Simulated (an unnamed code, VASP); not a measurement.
**Two plane-wave programs on Mo60S119**

```
Mo S
1.0
    15.61164    0.00000    0.00000
     0.00000   16.22410    0.00000
     0.00000    0.00000   12.08270
Mo S
60 119
Direct
  0.00007 0.22233 0.25144
  0.10025 0.05578 0.25122
  0.00000 0.11114 0.75024
  0.10004 0.27782 0.74970
  0.00028 0.55513 0.25043
  0.10093 0.38883 0.25087
  0.00000 0.44447 0.74963
  0.10003 0.61108 0.74955
  0.00003 0.88867 0.25086
  0.10039 0.72170 0.25041
  0.00001 0.77775 0.75009
  0.10002 0.94442 0.75019
  0.20051 0.22316 0.25092
  0.29998 0.05606 0.25075
  0.20004 0.11112 0.74987
  0.30006 0.27787 0.74944
  0.20169 0.55437 0.24845
  0.30307 0.39065 0.24566
  0.20012 0.44444 0.74933
  0.30004 0.61095 0.74932
  0.20021 0.88851 0.25104
  0.30046 0.72104 0.25068
  0.20002 0.77769 0.74974
  0.30001 0.94440 0.74997
  0.39984 0.22429 0.24870
  0.49970 0.05606 0.25077
  0.39998 0.11113 0.74972
  0.49988 0.27788 0.74946
  0.39985 0.55170 0.24556
  0.49656 0.39066 0.24571
  0.39997 0.44442 0.74958
  0.49995 0.61096 0.74933
  0.39984 0.88870 0.25099
  0.49921 0.72106 0.25069
  0.40000 0.77767 0.74959
  0.49999 0.94441 0.74999
  0.59916 0.22318 0.25095
  0.69944 0.05578 0.25122
  0.59993 0.11114 0.74990
  0.69989 0.27783 0.74973
  0.59797 0.55438 0.24850
  0.69872 0.38885 0.25087
  0.59983 0.44447 0.74936
  0.69995 0.61109 0.74958
  0.59947 0.88852 0.25105
  0.69929 0.72172 0.25042
  0.59999 0.77771 0.74976
  0.69997 0.94444 0.75021
  0.79960 0.22233 0.25144
  0.89984 0.05551 0.25120
  0.79995 0.11114 0.75026
  0.89997 0.27782 0.75000
  0.79939 0.55513 0.25044
  0.89982 0.38885 0.25125
  0.79995 0.44448 0.74964
  0.89999 0.61112 0.74986
  0.79966 0.88867 0.25086
  0.89984 0.72186 0.25039
  0.80000 0.77776 0.75010
  0.90000 0.94445 0.75037
  0.99992 0.22214 0.61986
  0.09992 0.05552 0.61999
  0.00005 0.11103 0.38137
  0.10053 0.27810 0.38137
  0.00008 0.22242 0.88021
  0.10013 0.05562 0.88033
  0.99998 0.11118 0.12121
  0.09998 0.27779 0.12114
  0.99993 0.55561 0.61950
  0.10004 0.38889 0.61937
  0.00071 0.44447 0.38103
  0.10149 0.61000 0.37954
  0.00008 0.55553 0.87990
  0.10010 0.38901 0.87971
  0.00011 0.44383 0.12083
  0.10025 0.61069 0.11998
  0.99995 0.88894 0.62007
  0.09991 0.72230 0.61961
  0.00014 0.77715 0.38053
  0.10016 0.94423 0.38104
  0.00007 0.88883 0.88045
  0.10012 0.72208 0.88001
  0.00009 0.77756 0.12053
  0.10020 0.94447 0.12104
  0.20005 0.22221 0.61949
  0.29997 0.05550 0.61970
  0.20054 0.11195 0.38116
  0.30262 0.28230 0.37879
  0.20011 0.22236 0.87983
  0.30005 0.05558 0.88007
  0.19992 0.11167 0.12088
  0.29916 0.27917 0.11836
  0.20003 0.55552 0.61916
  0.30035 0.38905 0.61896
  0.20513 0.44443 0.37867
  0.30247 0.60640 0.37859
  0.20002 0.55552 0.87964
  0.30000 0.38893 0.87960
  0.20066 0.44299 0.11822
  0.30150 0.61080 0.11819
  0.19995 0.88892 0.61982
  0.29998 0.72213 0.61934
  0.20042 0.77669 0.38086
  0.30003 0.94468 0.38097
  0.20010 0.88873 0.88019
  0.30005 0.72200 0.87971
  0.20052 0.77740 0.12068
  0.29995 0.94450 0.12086
  0.39998 0.22224 0.61932
  0.50002 0.05551 0.61971
  0.39983 0.11306 0.37985
  0.49705 0.28228 0.37884
  0.39997 0.22226 0.87978
  0.49992 0.05559 0.88009
  0.39984 0.11154 0.12026
  0.50051 0.27918 0.11839
  0.40000 0.55513 0.61892
  0.49961 0.38905 0.61899
  0.49718 0.60641 0.37862
  0.39999 0.55550 0.87955
  0.49994 0.38894 0.87961
  0.39984 0.44428 0.11412
  0.49818 0.61083 0.11821
  0.40001 0.88894 0.61971
  0.50003 0.72215 0.61935
  0.39983 0.77706 0.38101
  0.49965 0.94468 0.38098
  0.40000 0.88870 0.88008
  0.49995 0.72201 0.87972
  0.39984 0.77749 0.12091
  0.49973 0.94451 0.12088
  0.59990 0.22223 0.61951
  0.70004 0.05554 0.62000
  0.59915 0.11195 0.38117
  0.69914 0.27813 0.38137
  0.59983 0.22237 0.87987
  0.69984 0.05563 0.88036
  0.59976 0.11169 0.12091
  0.69967 0.27781 0.12116
  0.59996 0.55554 0.61918
  0.69989 0.38891 0.61940
  0.59454 0.44443 0.37870
  0.69819 0.61001 0.37955
  0.59995 0.55554 0.87968
  0.69984 0.38904 0.87974
  0.59897 0.44302 0.11826
  0.69940 0.61069 0.12001
  0.60006 0.88894 0.61984
  0.70009 0.72231 0.61963
  0.59925 0.77670 0.38088
  0.69954 0.94424 0.38104
  0.59990 0.88875 0.88021
  0.69989 0.72209 0.88003
  0.59915 0.77741 0.12069
  0.69949 0.94446 0.12105
  0.80000 0.22215 0.61988
  0.89997 0.05554 0.62017
  0.79964 0.11104 0.38137
  0.89983 0.27787 0.38152
  0.79986 0.22242 0.88023
  0.89999 0.05566 0.88053
  0.79970 0.11119 0.12121
  0.89983 0.27765 0.12127
  0.80003 0.55562 0.61951
  0.89997 0.38884 0.61962
  0.79896 0.44447 0.38103
  0.89984 0.61067 0.38033
  0.79990 0.55554 0.87991
  0.89997 0.38905 0.87999
  0.79956 0.44383 0.12082
  0.89983 0.61062 0.12044
  0.80005 0.88896 0.62008
  0.90000 0.72231 0.61984
  0.79955 0.77716 0.38054
  0.89985 0.94409 0.38102
  0.79993 0.88884 0.88045
  0.90000 0.72214 0.88026
  0.79958 0.77757 0.12053
  0.89985 0.94439 0.12090
```

Alike in both runs: functional PBE; k mesh 1 × 1 × 1; occupations fermi-dirac, width 0.01 eV; no spin polarisation.

The unnamed code relaxed the structure, and its values are those at the end. VASP's run is a single point on that final structure, the one shown.

```csv
,VASP,unnamed code
version,VASP 6.6.1,unnamed code
potentials or method,"VASP PAW PBE potentials, release 64 (Mo_sv, S)",plane-wave PAW DFT
plane-wave cutoff (eV),400,420
valence electrons in the cell,1554,1554
```

The unnamed code gave:

```
rms of the force components (eV/Å) : 0.001
```

**Question.** What did VASP give for the same quantities?

**Answer.** rms of the force components (eV/Å): 0.006.

Time and hardware:

|  | unnamed code | VASP |
| --- | --- | --- |
| wall time | 12 s | not given |
| run on | 4 threads | 1 MPI rank |
| processor | AMD EPYC 7R13 (Zen 3) | AMD EPYC 7R13 (Zen 3) |
| GPUs | 1 NVIDIA H100 GPU | 1 NVIDIA H100 GPU |
| launch command | not recorded | `mpirun -np 1 vasp_gam > vasp.out` |

Each run was timed once on a host shared with other jobs, which can slow it. The unnamed code's time covers its whole relaxation, of 5 steps. The unnamed code was a development build.
